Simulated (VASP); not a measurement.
A run of VASP 6.6.1:

The input POSCAR:

```
Cs2Ag6Te
1.0
    0.1282839600      5.0454099600      5.1302964000
    5.0587021500      0.2190033000      5.0395770500
    5.2308930500      5.1268825200      0.0468123900
Ag Te Cs
6 1 2
Direct
    0.7436180000      0.2326690000      0.2586020000
    0.2660760000      0.7241450000      0.2441330000
    0.2340570000      0.7584930000      0.7486770000
    0.7659360000      0.2449080000      0.7304540000
    0.2573820000      0.2479780000      0.7290420000
    0.7443230000      0.7548170000      0.2442460000
    0.0140390000      0.9731710000      0.0014690000
    0.2372950000      0.2848580000      0.2395120000
    0.7512980000      0.7544140000      0.7555700000
```

File INCAR.step1:

```
PREC     = Accurate       # precision mode
ENCUT    = 520            # plane-wave cutoff, eV
ISMEAR   = -1             # smearing method
SIGMA    = 0.1            # smearing width, eV
LREAL    = False          # projectors in reciprocal space
LASPH    = True           # aspherical terms in the spheres
NELM     = 100            # most SCF steps
ISYM     = 0            
NBANDS   = 55             # bands
GGA      = PE             # functional
ALGO     = Normal         # electronic algorithm
EDIFF    = 1E-4           # SCF threshold, eV
LWAVE    = True           # write WAVECAR
LCHARG   = False          # write CHGCAR
```

Contents of INCAR.step2:

```
PREC     = Accurate       # precision mode
ENCUT    = 520            # plane-wave cutoff, eV
EDIFF    = 1E-6           # SCF threshold, eV
ISMEAR   = -1             # smearing method
SIGMA    = 0.1            # smearing width, eV
LREAL    = False          # projectors in reciprocal space
LASPH    = True           # aspherical terms in the spheres
NELM     = 100            # most SCF steps
ALGO     = Normal         # electronic algorithm
ISIF     = 2              # what is computed and relaxed
LWAVE    = False          # write WAVECAR
LCHARG   = True           # write CHGCAR
METAGGA  = R2SCAN         # meta-GGA
LMIXTAU  = True         
LELF     = True           # ELF
LVHAR    = True         
ISYM     = 0            
NBANDS   = 55             # bands
ISTART   = 1
```

File KPOINTS:

```
Automatic mesh
0
Gamma
  3 3 3
  0.5 0 0
```

Potentials or basis: VASP PAW PBE potentials, release 64 (Ag, Te, Cs_sv).

Run with:

```sh
$ cat potpaw_PBE.64/Ag/POTCAR potpaw_PBE.64/Te/POTCAR potpaw_PBE.64/Cs_sv/POTCAR > POTCAR
$ cp INCAR.step1 INCAR
$ mpirun -np 1 vasp_std > vasp.out
$ cp INCAR.step2 INCAR
$ mpirun -np 1 vasp_std > vasp.out
```

Hardware: 1 thread of Intel(R) Xeon(R) Platinum 8488C (Sapphire Rapids) (shared host).

**Question.** Estimate the wall time of this run.

**Answer.** Wall time 13 min on 1 thread of Intel(R) Xeon(R) Platinum 8488C (Sapphire Rapids) (shared host), peak memory 0.52 GiB. Counts: k points 14.
